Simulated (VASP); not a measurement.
# Nb3B5 (I-43m) in VASP: single point with PBE

Aim: the single point of Nb3B5 with PBE.

Everything below comes from runs of VASP 6.6.1. Logs are shortened: lines on timing, memory, paths and dates and some standing lists are left out, and cuts for length are marked.

## 1. The cell of the first run

Symmetry: I-43m, No. 217, cubic system. The conventional cell has a = 5.606 Å, b = 5.606 Å, c = 5.606 Å, α = 90.00°, β = 90.00°, γ = 90.00°. Nb (site symmetry -42m) has 10 B at 2.30 to 2.80 Å and 4 Nb at 2.80 Å within 3.0 Å. Within 2.4 Å of B (site symmetry 3m) lie 1 B at 1.84 Å and 3 Nb at 2.30 Å. B (site symmetry -43m) has 4 B at 1.84 Å within 2.4 Å.

The cell was generated, and may not be a known phase.

## 2. Single point, PBE

File INCAR:

```
PREC = Accurate
ENCUT = 500
EDIFF = 1E-6
ISMEAR = 0
SIGMA = 0.2
LREAL = False
LASPH = True
NELM = 120
ALGO = Normal
ISIF = 2
LWAVE = False
LCHARG = True
GGA = PE
LELF = True
LVHAR = True
NBANDS = 37
GGA_COMPAT = False
```

File KPOINTS:

```
Automatic mesh
0
Gamma
  4 4 4
```

File POSCAR:

```
Nb3B5
1.0
   -2.8032368666      2.8032368666      2.8032368666
    2.8032368666     -2.8032368666      2.8032368666
    2.8032368666      2.8032368666     -2.8032368666
Nb B
3 5
Direct
    0.0000000000      0.5000000000      0.5000000000
    0.5000000000      0.0000000000      0.5000000000
    0.5000000000      0.5000000000      0.0000000000
    0.6219272149      0.6219272149      0.6219272149
    0.0000000000      0.0000000000      0.3780727851
    0.0000000000      0.3780727851      0.0000000000
    0.3780727851      0.0000000000      0.0000000000
    0.0000000000      0.0000000000      0.0000000000
```

Potentials or basis: VASP PAW PBE potentials, release 64 (Nb_sv, B).

Launch:

```sh
> cat potpaw_PBE.64/Nb_sv/POTCAR potpaw_PBE.64/B/POTCAR > POTCAR
> mpirun -np 1 vasp_std > vasp.out
```

OUTCAR:

```text
PREC = Accurate
   ENCUT = 500
   EDIFF = 1E-6
   ISMEAR = 0
   LREAL = False
   LASPH = True
   NELM = 120
   ISIF = 2
   GGA = PE

 ion  position               nearest neighbor table
   1  0.000  0.500  0.500-   4 2.30   7 2.30   6 2.30   5 2.30   2 2.80   3 2.80   3 2.80   2 2.80

   2  0.500  0.000  0.500-   4 2.30   6 2.30   7 2.30   5 2.30   1 2.80   3 2.80   3 2.80   1 2.80

   3  0.500  0.500  0.000-   4 2.30   5 2.30   7 2.30   6 2.30   1 2.80   2 2.80   2 2.80   1 2.80

   4  0.622  0.622  0.622-   8 1.84   3 2.30   1 2.30   2 2.30
   5  0.000  0.000  0.378-   8 1.84   2 2.30   1 2.30   3 2.30
   6  0.000  0.378  0.000-   8 1.84   3 2.30   1 2.30   2 2.30
   7  0.378  0.000  0.000-   8 1.84   3 2.30   2 2.30   1 2.30
   8  0.000  0.000  0.000-   4 1.84   5 1.84   6 1.84   7 1.84

  LATTYP: Found a body centered cubic cell.
 ALAT       =     5.6064737332

  Lattice vectors:

 A1 = (  -2.8032368666,   2.8032368666,   2.8032368666)
 A2 = (   2.8032368666,  -2.8032368666,   2.8032368666)
 A3 = (   2.8032368666,   2.8032368666,  -2.8032368666)

Analysis of symmetry for initial positions (statically):
=====================================================================
 Subroutine PRICEL returns:
 Original cell was already a primitive cell.

 Routine SETGRP: Setting up the symmetry group for a
 body centered cubic supercell.

 Subroutine GETGRP returns: Found 24 space group operations
 (whereof 24 operations were pure point group operations)
 out of a pool of 48 trial point group operations.

The static configuration has the point symmetry T_d .

Analysis of symmetry for dynamics (positions and initial velocities):
=====================================================================
 Subroutine PRICEL returns:
 Original cell was already a primitive cell.

 Routine SETGRP: Setting up the symmetry group for a
 body centered cubic supercell.

 Subroutine GETGRP returns: Found 24 space group operations
 (whereof 24 operations were pure point group operations)
 out of a pool of 48 trial point group operations.

The dynamic configuration has the point symmetry T_d .

 Subroutine INISYM returns: Found 24 space group operations
 (whereof 24 operations are pure point group operations),
 and found     1 'primitive' translations

----------------------------------------------------------------------------------------

                                     Primitive cell

  volume of cell :      88.1129

  direct lattice vectors                    reciprocal lattice vectors
    -2.803236867  2.803236867  2.803236867     0.000000000  0.178365234  0.178365234
     2.803236867 -2.803236867  2.803236867     0.178365234  0.000000000  0.178365234
     2.803236867  2.803236867 -2.803236867     0.178365234  0.178365234  0.000000000

  length of vectors
     4.855348679  4.855348679  4.855348679     0.252246533  0.252246533  0.252246533

  position of ions in fractional coordinates (direct lattice)
     0.000000000  0.500000000  0.500000000
     0.500000000  0.000000000  0.500000000
     0.500000000  0.500000000  0.000000000
     0.621927215  0.621927215  0.621927215
     0.000000000  0.000000000  0.378072785
     0.000000000  0.378072785  0.000000000
     0.378072785  0.000000000  0.000000000
     0.000000000  0.000000000  0.000000000

  ion indices of the primitive-cell ions
   primitive index   ion index
                 1           1
                 2           2
                 3           3
                 4           4
                 5           5
                 6           6
                 7           7
                 8           8

----------------------------------------------------------------------------------------

 KPOINTS: Automatic mesh

Automatic generation of k-mesh.
 Grid dimensions read from file:
 generate k-points for:    4    4    4

 Generating k-lattice:

  Cartesian coordinates                     Fractional coordinates (reciprocal lattice)
     0.000000000  0.044591309  0.044591309     0.250000000  0.000000000  0.000000000
     0.044591309  0.000000000  0.044591309     0.000000000  0.250000000  0.000000000
     0.044591309  0.044591309  0.000000000     0.000000000  0.000000000  0.250000000

  Length of vectors
     0.063061633  0.063061633  0.063061633

  Shift w.r.t. Gamma in fractional coordinates (k-lattice)
     0.000000000  0.000000000  0.000000000

 Subroutine IBZKPT returns following result:
 ===========================================

 Found      8 irreducible k-points:

 Following reciprocal coordinates:
            Coordinates               Weight
  0.000000  0.000000  0.000000      1.000000
  0.250000  0.000000  0.000000     12.000000
  0.500000  0.000000  0.000000      6.000000
  0.250000  0.250000  0.000000     24.000000
  0.250000  0.250000  0.250000      2.000000
 -0.250000  0.250000  0.250000      6.000000
  0.500000  0.500000  0.250000     12.000000
  0.500000  0.500000  0.500000      1.000000
   k-points           NKPTS =      8   k-points in BZ     NKDIM =      8   number of bands    NBANDS=     37
   number of dos      NEDOS =    301   number of ions     NIONS =      8
   total plane-waves  NPLWV =  46656
   dimension x,y,z NGX =    36 NGY =   36 NGZ =   36
   dimension x,y,z NGXF=    72 NGYF=   72 NGZF=   72
   ions per type =               3   5
   NGX,Y,Z   is equivalent  to a cutoff of  12.33, 12.33, 12.33 a.u.
   NGXF,Y,Z  is equivalent  to a cutoff of  24.65, 24.65, 24.65 a.u.
 SYSTEM =  unknown system
   PREC   = accura    normal or accurate (medium, high low for compatibility)
   ISTART =      0    job   : 0-new  1-cont  2-samecut
   ICHARG =      2    charge: 1-file 2-atom 10-const
   ISPIN  =      1    spin polarized calculation?
   LNONCOLLINEAR =      F non collinear calculations
   LSORBIT =      F    spin-orbit coupling
   LASPH  =      T    aspherical Exc in radial PAW
   ENCUT  =  500.0 eV  36.75 Ry    6.06 a.u.   8.85  8.85  8.85*2*pi/ulx,y,z
   NELM   =    120;   NELMIN=  2; NELMDL= -5     # of ELM steps
   EDIFF  = 0.1E-05   stopping-criterion for ELM
   LREAL  =      F    real-space projection
   EDIFFG = 0.1E-04   stopping-criterion for IOM
   NSW    =      0    number of steps for IOM
   IBRION =     -1    ionic relax: 0-MD 1-quasi-New 2-CG
   NFREE  =      0    steps in history (QN), initial steepest desc. (CG)
   ISIF   =      2    stress and relaxation
   ISYM   =      2    0-nonsym 1-usesym 2-fastsym
   POTIM  = 0.5000    time-step for ionic-motion
   TEBEG  =    0.0;   TEEND  =   0.0 temperature during run
   PSTRESS=    0.0 pullay stress
   NELECT =      54.0000    total number of electrons
   NUPDOWN=      -1.0000    fix difference up-down
   EMIN   =  10.00;   EMAX   =-10.00  energy-range for DOS
   EFERMI =   0.00;   METHOD = LEGACY
   ISMEAR =     0;   SIGMA  =   0.20  broadening in eV -4-tet -1-fermi 0-gaus
   EFERMI_NEDOS =   21; number of points for ismear=-14 and -15
   IALGO  =     38    algorithm
   IMIX   =      4    mixing-type and parameters
     AMIX     =   0.40;   BMIX     =  1.00
     AMIX_MAG =   1.60;   BMIX_MAG =  1.00
  volume/ion in A,a.u.               =      11.01        74.33
  Fermi-wavevector in a.u.,A,eV,Ry     =   1.390570  2.627797 26.309393  1.933686
  Thomas-Fermi vector in A             =   2.514493
   LORBIT       =      0    0 simple, 1 ext, 2 COOP (PROOUT), +10 PAW based schemes
   GGA     = PE    functional components
   LHFCALC =     F    Hartree Fock is set to
   AEXX    =    0.0000 exact exchange contribution
   IVDW    =     0    specifies the selected vdW correction
   LEPSILON=     F    determine dielectric tensor
   LRPA    =     F    only Hartree local field effects (RPA)
 non-spin polarized calculation
 Gauss-broadening in eV      SIGMA  =   0.20
  energy-cutoff  :      500.00
  volume of cell :       88.11
 maximum number of plane-waves:      2243
   NGX = 17   NGY = 17   NGZ = 17

 number of electron      54.0000003 magnetization

 Free energy of the ion-electron system (eV)
  ---------------------------------------------------
  ext. energy  EPLUGINS =         0.00000000
  ---------------------------------------------------
  free energy    TOTEN  =       -62.57456281 eV

  energy without entropy =      -62.53871946  energy(sigma->0) =      -62.55664113

 E-fermi :   9.7637     XC(G=0): -12.4053

 val. band max:        9.6146588738   @ k =   0.2500   0.0000   0.0000
 cond. band min:       9.7900423659   @ k =   0.5000   0.0000   0.0000
 fundamental gap:      0.1753834921
 Fermi energy:         9.7636774516

 k-point     1 :       0.0000    0.0000    0.0000
  band No.  band energies     occupation
      1     -45.0812      2.00000
      2     -44.8773      2.00000
      3     -44.8773      2.00000
      4     -21.6263      2.00000
      5     -21.6263      2.00000
      6     -21.6263      2.00000
[... 29 lines left out ...]
     36      14.1394      0.00000
     37      14.1394      0.00000

 k-point     2 :       0.2500    0.0000    0.0000
  band No.  band energies     occupation
      1     -45.0550      2.00000
      2     -44.9035      2.00000
      3     -44.8783      2.00000
      4     -21.6290      2.00000
      5     -21.4815      2.00000
      6     -21.4706      2.00000
[... 29 lines left out ...]
     36      14.5884      0.00000
     37      14.7164      0.00000

 k-point     3 :       0.5000    0.0000    0.0000
  band No.  band energies     occupation
      1     -45.0122      2.00000
      2     -44.9464      2.00000
      3     -44.8794      2.00000
      4     -21.6317      2.00000
      5     -21.2275      2.00000
      6     -21.1706      2.00000
[... 29 lines left out ...]
     36      14.3280      0.00000
     37      14.5995      0.00000
[... 121 lines left out ...]
 k-point     7 :       0.5000    0.5000    0.2500
  band No.  band energies     occupation
      1     -45.0112      2.00000
      2     -44.9856      2.00000
      3     -44.8401      2.00000
      4     -21.6513      2.00000
      5     -21.5181      2.00000
      6     -21.5070      2.00000
[... 29 lines left out ...]
     36      14.4434      0.00000
     37      15.3556      0.00000

 k-point     8 :       0.5000    0.5000    0.5000
  band No.  band energies     occupation
      1     -45.0101      2.00000
      2     -45.0101      2.00000
      3     -44.8155      2.00000
      4     -21.6696      2.00000
      5     -21.6696      2.00000
      6     -21.6696      2.00000
[... 29 lines left out ...]
     36      16.3187      0.00000
     37      16.3189      0.00000

------------------------ aborting loop because EDIFF is reached ----------------------------------------

  FORCE on cell =-STRESS in cart. coord.  units (eV):
  Direction    XX          YY          ZZ          XY          YZ          ZX
  --------------------------------------------------------------------------------------
  -------------------------------------------------------------------------------------
  Total       -0.4180611     -0.4180611     -0.4180611      0.0000000      0.0000000     -0.0000000
  in kB       -7.6017039     -7.6017039     -7.6017039      0.0000000      0.0000000     -0.0000000
  external PRESSURE =      -7.6017039 kB  Pullay stress =       0.0000000 kB

 VOLUME and BASIS-vectors are now :
 -----------------------------------------------------------------------------
  energy-cutoff  :      500.00
  volume of cell :       88.11
      direct lattice vectors                 reciprocal lattice vectors
    -2.803236867  2.803236867  2.803236867     0.000000000  0.178365234  0.178365234
     2.803236867 -2.803236867  2.803236867     0.178365234  0.000000000  0.178365234
     2.803236867  2.803236867 -2.803236867     0.178365234  0.178365234  0.000000000

 POSITION                                       TOTAL-FORCE (eV/Angst)
 -----------------------------------------------------------------------------------
      2.80324      0.00000      0.00000         0.000000      0.000000      0.000000
      0.00000      2.80324      0.00000         0.000000     -0.000000      0.000000
      0.00000      0.00000      2.80324         0.000000      0.000000      0.000000
      1.74341      1.74341      1.74341         0.030533      0.030533      0.030533
      1.05983      1.05983     -1.05983        -0.030533     -0.030533      0.030533
      1.05983     -1.05983      1.05983        -0.030533      0.030533     -0.030533
     -1.05983      1.05983      1.05983         0.030533     -0.030533     -0.030533
      0.00000      0.00000      0.00000         0.000000      0.000000      0.000000
 -----------------------------------------------------------------------------------
    total drift:                               -0.000002     -0.000002     -0.000003

  FREE ENERGIE OF THE ION-ELECTRON SYSTEM (eV)
  ---------------------------------------------------
  free  energy   TOTEN  =       -62.5745628060 eV

  energy  without entropy=      -62.5387194626  energy(sigma->0) =      -62.55664113
```

It took 32 s on 1 thread of Intel Xeon 8481C, shared host; peak memory 0.2 GiB.

Results:

```yaml
Free_energy: -62.5746 eV
Pressure: -0.8 GPa
Largest_force: 0.053 eV/Å
Band_gap_on_the_k_mesh: zero (bands 27 and 28 overlap by 0.86 eV)
```

Forces on the atoms (eV/Å):
```
Nb   0.000  0.000  0.000
Nb   0.000  0.000  0.000
Nb   0.000  0.000  0.000
B    0.031  0.031  0.031
B   -0.031 -0.031  0.031
B   -0.031  0.031 -0.031
B    0.031 -0.031 -0.031
B    0.000  0.000  0.000
```

Levels at points of the mesh, in eV from the Fermi level:
```csv
k point,band 25,band 26,band 27,band 28,band 29,band 30
"(0.00, 0.00, 0.00)",-1.14,-0.39,-0.39,1.78,1.78,1.78
"(0.50, 0.00, 0.00)",-1.69,-1.30,-0.16,0.03,1.07,1.60
"(0.50, 0.50, 0.50)",-0.80,-0.80,-0.36,-0.36,-0.23,-0.23
```

Caveat: the k points lie up to 0.40 Å⁻¹ apart, too coarse for converged energies and pressures of a metal.

The gap in the log of VASP goes by the Fermi energy; the results here count the filled bands.